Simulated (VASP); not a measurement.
# GaN (P1) in VASP: single point with PBE

Aim: the single point of GaN with PBE.

All numbers are computed with VASP 6.6.1; they aren't measurements. Logs are shortened: lines on timing, memory, paths and dates and some standing lists are left out, and cuts for length are marked.

### 1 The cell of the first run

The typed cell holds 8 atoms: a = 3.218 Å, b = 3.218 Å, c = 10.530 Å, α = 87.37°, β = 84.74°, γ = 60.00°.

### 2 Single point, PBE

The input, INCAR:

```
SYSTEM = GaN
  ALGO = Normal
  EDIFF = 1E-6
  ENCUT = 520
  GGA = PE
  ISIF = 2
  ISMEAR = 0
  LASPH = .TRUE.
  LCHARG = .TRUE.
  LELF = .TRUE.
  LREAL = .FALSE.
  LVHAR = .TRUE.
  LWAVE = .FALSE.
  NBANDS = 46
  NELM = 100
  PREC = Accurate
  SIGMA = 0.05
```

The input, KPOINTS:

```
k-points
0
G
  10 10 3
  0 0 0
```

The input, POSCAR:

```
GaN
1.0
   -3.2184289111      0.0000000000      0.0000000000
   -1.6092144555     -2.7872411973      0.0000000000
   -0.9655286733      0.0000000000     10.4860608832
Ga N
4 4
Direct
    0.2865885803      0.3333333333      0.1558158435
    0.1365885803      0.3333333333      0.6558158435
    0.3949219136      0.6666666667      0.9058158435
    0.5449219136      0.6666666667      0.4058158435
    0.0800780864      0.3333333333      0.8441841565
    0.2300780864      0.3333333333      0.3441841565
    0.6384114197      0.6666666667      0.0941841565
    0.4884114197      0.6666666667      0.5941841565
```

Potentials or basis: VASP PAW PBE potentials, release 64 (Ga_d, N).

On the command line:

```bash
$ cat potpaw_PBE.64/Ga_d/POTCAR potpaw_PBE.64/N/POTCAR > POTCAR
$ mpirun -np 1 vasp_std > vasp.out
```

OUTCAR:

```text
SYSTEM = GaN
   EDIFF = 1E-6
   ENCUT = 520
   GGA = PE
   ISIF = 2
   ISMEAR = 0
   LASPH = .TRUE.
   LREAL = .FALSE.
   NELM = 100
   PREC = Accurate

 ion  position               nearest neighbor table
   1  0.287  0.333  0.156-   7 1.97   7 1.97   7 1.97   6 1.98   3 2.85
   2  0.137  0.333  0.656-   8 1.97   8 1.97   8 1.97   5 1.98
   3  0.395  0.667  0.906-   5 1.97   5 1.97   5 1.97   7 2.20   1 2.85
   4  0.545  0.667  0.406-   6 1.97   6 1.97   6 1.97   8 1.98
   5  0.080  0.333  0.844-   3 1.97   3 1.97   3 1.97   2 1.98
   6  0.230  0.333  0.344-   4 1.97   4 1.97   4 1.97   1 1.98
   7  0.638  0.667  0.094-   1 1.97   1 1.97   1 1.97   3 2.20
   8  0.488  0.667  0.594-   2 1.97   2 1.97   2 1.97   4 1.98

  LATTYP: Found a base centered monoclinic cell.
 ALAT       =     3.2184289111
 B/A-ratio  =     1.7320508076
 C/A-ratio  =     3.2719127913
 COS(beta)  =    -0.0916894854

  Lattice vectors:

 A1 = (   1.6092144556,  -2.7872411973,   0.0000000000)
 A2 = (   1.6092144555,   2.7872411973,   0.0000000000)
 A3 = (  -0.9655286733,   0.0000000000,  10.4860608832)

Analysis of symmetry for initial positions (statically):
=====================================================================
 Subroutine PRICEL returns:
 Original cell was already a primitive cell.

 Routine SETGRP: Setting up the symmetry group for a
 base centered monoclinic supercell.

 Subroutine GETGRP returns: Found  1 space group operations
 (whereof  1 operations were pure point group operations)
 out of a pool of  4 trial point group operations.

The static configuration has the point symmetry C_1 .

Analysis of symmetry for dynamics (positions and initial velocities):
=====================================================================
 Subroutine PRICEL returns:
 Original cell was already a primitive cell.

 Routine SETGRP: Setting up the symmetry group for a
 base centered monoclinic supercell.

 Subroutine GETGRP returns: Found  1 space group operations
 (whereof  1 operations were pure point group operations)
 out of a pool of  4 trial point group operations.

The dynamic configuration has the point symmetry C_1 .

 Subroutine INISYM returns: Found  1 space group operations
 (whereof  1 operations are pure point group operations),
 and found     1 'primitive' translations

----------------------------------------------------------------------------------------

                                     Primitive cell

  volume of cell :      94.0656

  direct lattice vectors                    reciprocal lattice vectors
    -3.218428911  0.000000000  0.000000000    -0.310710607  0.179388852 -0.028609409
    -1.609214456 -2.787241197  0.000000000     0.000000000 -0.358777705  0.000000000
    -0.965528673  0.000000000 10.486060883     0.000000000  0.000000000  0.095364695

  length of vectors
     3.218428911  3.218428911 10.530418722     0.359916573  0.358777705  0.095364695

  position of ions in fractional coordinates (direct lattice)
     0.286588580  0.333333333  0.155815844
     0.136588580  0.333333333  0.655815844
     0.394921914  0.666666667  0.905815844
     0.544921914  0.666666667  0.405815844
     0.080078086  0.333333333  0.844184156
     0.230078086  0.333333333  0.344184156
     0.638411420  0.666666667  0.094184156
     0.488411420  0.666666667  0.594184156

  ion indices of the primitive-cell ions
   primitive index   ion index
                 1           1
                 2           2
                 3           3
                 4           4
                 5           5
                 6           6
                 7           7
                 8           8

----------------------------------------------------------------------------------------

 KPOINTS: k-points

Automatic generation of k-mesh.
 Grid dimensions read from file:
 generate k-points for:   10   10    3

 Generating k-lattice:

  Cartesian coordinates                     Fractional coordinates (reciprocal lattice)
    -0.031071061  0.017938885 -0.002860941     0.100000000  0.000000000 -0.000000000
     0.000000000 -0.035877770  0.000000000     0.000000000  0.100000000  0.000000000
     0.000000000  0.000000000  0.031788232     0.000000000  0.000000000  0.333333333

  Length of vectors
     0.035991657  0.035877770  0.031788232

  Shift w.r.t. Gamma in fractional coordinates (k-lattice)
     0.000000000  0.000000000  0.000000000

 Subroutine IBZKPT returns following result:
 ===========================================

 Found    152 irreducible k-points:

 Following reciprocal coordinates:
            Coordinates               Weight
  0.000000  0.000000  0.000000      1.000000
  0.100000  0.000000  0.000000      2.000000
 -0.100000 -0.100000  0.000000      2.000000
  0.200000  0.000000  0.000000      2.000000
 -0.200000 -0.200000  0.000000      2.000000
  0.300000  0.000000  0.000000      2.000000
[... 16 lines left out ...]
  0.300000  0.400000  0.000000      2.000000
 -0.200000  0.100000  0.000000      2.000000
 [... further k-points ...]
   k-points           NKPTS =    152   k-points in BZ     NKDIM =    152   number of bands    NBANDS=     46
   number of dos      NEDOS =    301   number of ions     NIONS =      8
   total plane-waves  NPLWV =  46080
   dimension x,y,z NGX =    24 NGY =   24 NGZ =   80
   dimension x,y,z NGXF=    48 NGYF=   48 NGZF=  160
   ions per type =               4   4
   NGX,Y,Z   is equivalent  to a cutoff of  12.40, 12.40, 12.63 a.u.
   NGXF,Y,Z  is equivalent  to a cutoff of  24.79, 24.79, 25.26 a.u.
 SYSTEM =  GaN
   PREC   = accura    normal or accurate (medium, high low for compatibility)
   ISTART =      0    job   : 0-new  1-cont  2-samecut
   ICHARG =      2    charge: 1-file 2-atom 10-const
   ISPIN  =      1    spin polarized calculation?
   LNONCOLLINEAR =      F non collinear calculations
   LSORBIT =      F    spin-orbit coupling
   LASPH  =      T    aspherical Exc in radial PAW
   ENCUT  =  520.0 eV  38.22 Ry    6.18 a.u.   5.98  5.98 19.58*2*pi/ulx,y,z
   NELM   =    100;   NELMIN=  2; NELMDL= -5     # of ELM steps
   EDIFF  = 0.1E-05   stopping-criterion for ELM
   LREAL  =      F    real-space projection
   EDIFFG = 0.1E-04   stopping-criterion for IOM
   NSW    =      0    number of steps for IOM
   IBRION =     -1    ionic relax: 0-MD 1-quasi-New 2-CG
   NFREE  =      0    steps in history (QN), initial steepest desc. (CG)
   ISIF   =      2    stress and relaxation
   ISYM   =      2    0-nonsym 1-usesym 2-fastsym
   POTIM  = 0.5000    time-step for ionic-motion
   TEBEG  =    0.0;   TEEND  =   0.0 temperature during run
   PSTRESS=    0.0 pullay stress
   NELECT =      72.0000    total number of electrons
   NUPDOWN=      -1.0000    fix difference up-down
   EMIN   =  10.00;   EMAX   =-10.00  energy-range for DOS
   EFERMI =   0.00;   METHOD = LEGACY
   ISMEAR =     0;   SIGMA  =   0.05  broadening in eV -4-tet -1-fermi 0-gaus
   EFERMI_NEDOS =   21; number of points for ismear=-14 and -15
   IALGO  =     38    algorithm
   IMIX   =      4    mixing-type and parameters
     AMIX     =   0.40;   BMIX     =  1.00
     AMIX_MAG =   1.60;   BMIX_MAG =  1.00
  volume/ion in A,a.u.               =      11.76        79.35
  Fermi-wavevector in a.u.,A,eV,Ry     =   1.497529  2.829920 30.512351  2.242595
  Thomas-Fermi vector in A             =   2.609406
   LORBIT       =      0    0 simple, 1 ext, 2 COOP (PROOUT), +10 PAW based schemes
   GGA     = PE    functional components
   LHFCALC =     F    Hartree Fock is set to
   AEXX    =    0.0000 exact exchange contribution
   IVDW    =     0    specifies the selected vdW correction
   LEPSILON=     F    determine dielectric tensor
   LRPA    =     F    only Hartree local field effects (RPA)
 non-spin polarized calculation
 Gauss-broadening in eV      SIGMA  =   0.05
  energy-cutoff  :      520.00
  volume of cell :       94.07
 maximum number of plane-waves:      2563
   NGX = 11   NGY = 11   NGZ = 39

 number of electron      71.9999948 magnetization

 Free energy of the ion-electron system (eV)
  ---------------------------------------------------
  ext. energy  EPLUGINS =         0.00000000
  ---------------------------------------------------
  free energy    TOTEN  =       -47.88744891 eV

  energy without entropy =      -47.88744891  energy(sigma->0) =      -47.88744891

 E-fermi :   5.4979     XC(G=0): -11.5438

 val. band max:        5.2760700259   @ k =   0.0000   0.0000   0.0000
 cond. band min:       6.4519512760   @ k =   0.0000   0.0000   0.0000
 fundamental gap:      1.1758812501
 Fermi energy:         5.4978978228

 k-point     1 :       0.0000    0.0000    0.0000
  band No.  band energies     occupation
      1     -10.7399      2.00000
      2     -10.2655      2.00000
      3     -10.0870      2.00000
      4      -9.7472      2.00000
      5      -8.7454      2.00000
      6      -8.6911      2.00000
[... 38 lines left out ...]
     45      14.8951      0.00000
     46      14.9597      0.00000

 k-point     2 :       0.1000    0.0000    0.0000
  band No.  band energies     occupation
      1     -10.6513      2.00000
      2     -10.2136      2.00000
      3     -10.0324      2.00000
      4      -9.7204      2.00000
      5      -8.7378      2.00000
      6      -8.6781      2.00000
[... 38 lines left out ...]
     45      14.7295      0.00000
     46      14.9705      0.00000

 k-point     3 :      -0.1000   -0.1000    0.0000
  band No.  band energies     occupation
      1     -10.6507      2.00000
      2     -10.2122      2.00000
      3     -10.0328      2.00000
      4      -9.7204      2.00000
      5      -8.7344      2.00000
      6      -8.6945      2.00000
[... 1018 lines left out ...]
     45      14.2519      0.00000
     46      14.5170      0.00000

 k-point    24 :      -0.2000    0.1000    0.0000
  band No.  band energies     occupation
      1     -10.2809      2.00000
      2      -9.9995      2.00000
      3      -9.8325      2.00000
      4      -9.6014      2.00000
      5      -8.6934      2.00000
      6      -8.6027      2.00000
[... 38 lines left out ...]
     45      13.4644      0.00000
     46      14.6989      0.00000

 [... further k-points ...]

------------------------ aborting loop because EDIFF is reached ----------------------------------------

  FORCE on cell =-STRESS in cart. coord.  units (eV):
  Direction    XX          YY          ZZ          XY          YZ          ZX
  --------------------------------------------------------------------------------------
  -------------------------------------------------------------------------------------
  Total       -2.1630136      0.1713159      0.7196649     -0.4986312     -0.5468664      3.2589224
  in kB      -36.8416423      2.9179465     12.2577293     -8.4929628     -9.3145313     55.5077672
  external PRESSURE =      -7.2219889 kB  Pullay stress =       0.0000000 kB

 VOLUME and BASIS-vectors are now :
 -----------------------------------------------------------------------------
  energy-cutoff  :      520.00
  volume of cell :       94.07
      direct lattice vectors                 reciprocal lattice vectors
    -3.218428911  0.000000000  0.000000000    -0.310710607  0.179388852 -0.028609409
    -1.609214456 -2.787241197  0.000000000     0.000000000 -0.358777705  0.000000000
    -0.965528673  0.000000000 10.486060883     0.000000000  0.000000000  0.095364695

 POSITION                                       TOTAL-FORCE (eV/Angst)
 -----------------------------------------------------------------------------------
     -1.60921     -0.92908      1.63389         0.121273      0.316373      0.287522
     -1.60921     -0.92908      6.87692        -0.063261      0.041548     -0.193744
     -3.21843     -1.85816      9.49844        -1.011568     -0.186938      0.320701
     -3.21843     -1.85816      4.25541         0.012971      0.003148     -0.162653
     -1.60921     -0.92908      8.85217        -0.245902      0.272502     -0.100001
     -1.60921     -0.92908      3.60914         0.058446     -0.033236      0.184101
     -3.21843     -1.85816      0.98762         1.132034     -0.428391     -0.461537
     -3.21843     -1.85816      6.23065        -0.003993      0.014995      0.125611
 -----------------------------------------------------------------------------------
    total drift:                                0.000908     -0.000087     -0.001689

  FREE ENERGIE OF THE ION-ELECTRON SYSTEM (eV)
  ---------------------------------------------------
  free  energy   TOTEN  =       -47.8874489053 eV

  energy  without entropy=      -47.8874489053  energy(sigma->0) =      -47.88744891
```

Run time: 7 min. Hardware: 1 thread of Intel Xeon Platinum 8488C (Sapphire Rapids), shared host; peak memory 0.54 GiB.

What came out:

```yaml
Free_energy: -47.8874 eV
Pressure: -0.7 GPa
Largest_force: 1.295 eV/Å
Band_gap_on_the_k_mesh: 1.18 eV
```

Forces in eV/Å, atoms in the order of the input:
```
Ga   0.121  0.316  0.288
Ga  -0.063  0.042 -0.194
Ga  -1.012 -0.187  0.321
Ga   0.013  0.003 -0.163
N   -0.246  0.273 -0.100
N    0.058 -0.033  0.184
N    1.132 -0.428 -0.462
N   -0.004  0.015  0.126
```

Caveat: forces of over 1 eV/Å act on the atoms, so gaps and moduli don't describe the material at rest.
